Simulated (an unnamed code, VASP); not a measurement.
## Al3GaN4: VASP beside the unnamed code

Contents of POSCAR:

```
Al3GaN4
1.0
    0.0000000000     -4.4012372922      0.0000000000
    0.0000000000      0.0000000000     -4.4012372922
    8.8024745843     -1.7604949169      0.0000000000
Al Ga N
6 2 8
Direct
    0.1244400000      1.0000000000      0.9389000000
    0.3244400000      1.0000000000      0.4389000000
    0.6244400000      0.5000000000      0.9389000000
    0.8244400000      0.5000000000      0.4389000000
    0.4244400000      0.5000000000      0.1889000000
    0.2244400000      0.5000000000      0.6889000000
    0.9244400000      1.0000000000      0.1889000000
    0.7244400000      1.0000000000      0.6889000000
    0.2310902078      0.7444581602      0.0611290801
    0.0310902078      0.7444581602      0.5611290801
    0.7200065282      0.2555418398      0.0611290801
    0.5200065282      0.2555418398      0.5611290801
   -0.0711265282      0.2555418398      0.8166709199
    0.1288734718      0.2555418398      0.3166709199
    0.4177897922      0.7444581602      0.8166709199
    0.6177897922      0.7444581602      0.3166709199
```

INCAR.step1

```
ALGO = Normal
EDIFF = 1E-4
ENCUT = 520
GGA = PE
ISMEAR = 0
LASPH = True
LCHARG = False
LREAL = Auto
LWAVE = True
NBANDS = 56
NELM = 60
PREC = Accurate
SIGMA = 0.05
```

File INCAR.step2:

```
ALGO = Normal
EDIFF = 1E-7
ENCUT = 520
ISIF = 2
ISMEAR = 0
ISTART = 1
LASPH = True
LCHARG = False
LMIXTAU = True
LREAL = Auto
LWAVE = False
METAGGA = R2SCAN
NBANDS = 56
NELM = 60
PREC = Accurate
SIGMA = 0.05
```

KPOINTS

```
k-points
0
Gamma
  5 5 3
```

Input for the unnamed code:

```yaml
crystal:
  lattice:
    - [0.0, -4.4012372922, 0.0]
    - [0.0, 0.0, -4.4012372922]
    - [8.8024745843, -1.7604949169, 0.0]
  atoms:
    - { symbol: Al, position: [0.12444, 1.0, 0.9389] }
    - { symbol: Al, position: [0.32444, 1.0, 0.4389] }
    - { symbol: Al, position: [0.62444, 0.5, 0.9389] }
    - { symbol: Al, position: [0.82444, 0.5, 0.4389] }
    - { symbol: Al, position: [0.42444, 0.5, 0.1889] }
    - { symbol: Al, position: [0.22444, 0.5, 0.6889] }
    - { symbol: Ga, position: [0.92444, 1.0, 0.1889] }
    - { symbol: Ga, position: [0.72444, 1.0, 0.6889] }
    - { symbol: "N", position: [0.2310902078, 0.7444581602, 0.0611290801] }
    - { symbol: "N", position: [0.0310902078, 0.7444581602, 0.5611290801] }
    - { symbol: "N", position: [0.7200065282, 0.2555418398, 0.0611290801] }
    - { symbol: "N", position: [0.5200065282, 0.2555418398, 0.5611290801] }
    - { symbol: "N", position: [-0.0711265282, 0.2555418398, 0.8166709199] }
    - { symbol: "N", position: [0.1288734718, 0.2555418398, 0.3166709199] }
    - { symbol: "N", position: [0.4177897922, 0.7444581602, 0.8166709199] }
    - { symbol: "N", position: [0.6177897922, 0.7444581602, 0.3166709199] }
basis:
  ecutwfc: 500
kpoints:
  mp_grid: { grid: [5, 5, 3] }
hamiltonian:
  xc: r2scan
scf:
  occupations: { method: gaussian, width: 0.05 }
output:
  forces: true
  stress: true
  eigenvalues: true
  write_density: true
  write_potential: true
  elf: true
  volumetric_format: npy
```

Alike in both runs: task single point; functional r2SCAN; k mesh 5 × 5 × 3; occupations gaussian, width 0.05 eV; no spin polarisation.

|  | VASP | unnamed code |
| --- | --- | --- |
| version | VASP 6.6.1 | unnamed code |
| potentials or method | VASP PAW PBE potentials, release 64 (Al, Ga_d, N) | scalar-relativistic, plane waves, PAW |
| plane-wave cutoff (eV) | 520 | 500 |
| valence electrons in the cell | 84 | 84 |

The unnamed code gave:

* gap on the k mesh at the Fermi level (eV): 0.14
* least direct gap on the mesh (eV): 0.14
* pressure (GPa): 10.6
* traceless stress, the component that is largest in VASP (GPa): 30.82
* rms of the force components (eV/Å): 2.224

Task: Which values does VASP return?

Result: gap on the k mesh at the Fermi level (eV): 0.12; least direct gap on the mesh (eV): 0.12; pressure (GPa): 10.7; traceless stress, the component that is largest in VASP (GPa): 30.87; rms of the force components (eV/Å): 2.240.

VASP's potentials were made for PBE, not for r2SCAN. Atom by atom the forces differ by 0.042 eV/Å (rms over components).

Run times:

|  | VASP | unnamed code |
| --- | --- | --- |
| wall time | not given | 63 s |
| run on | 1 core | 2 threads |
| processor | virtual AMD Turin | Arm Neoverse V2 |
| launch command | `mpirun -np 1 vasp_std > vasp.out` | `dft run input.yaml --threads 2 --pin off --max-ram 5120MiB --backend cpu --events-out ev --progress --plain --runs-dir out` |

Each run was timed once on a host shared with other jobs, which can slow it. A time includes anything else that the run computed. The unnamed code was a development build.
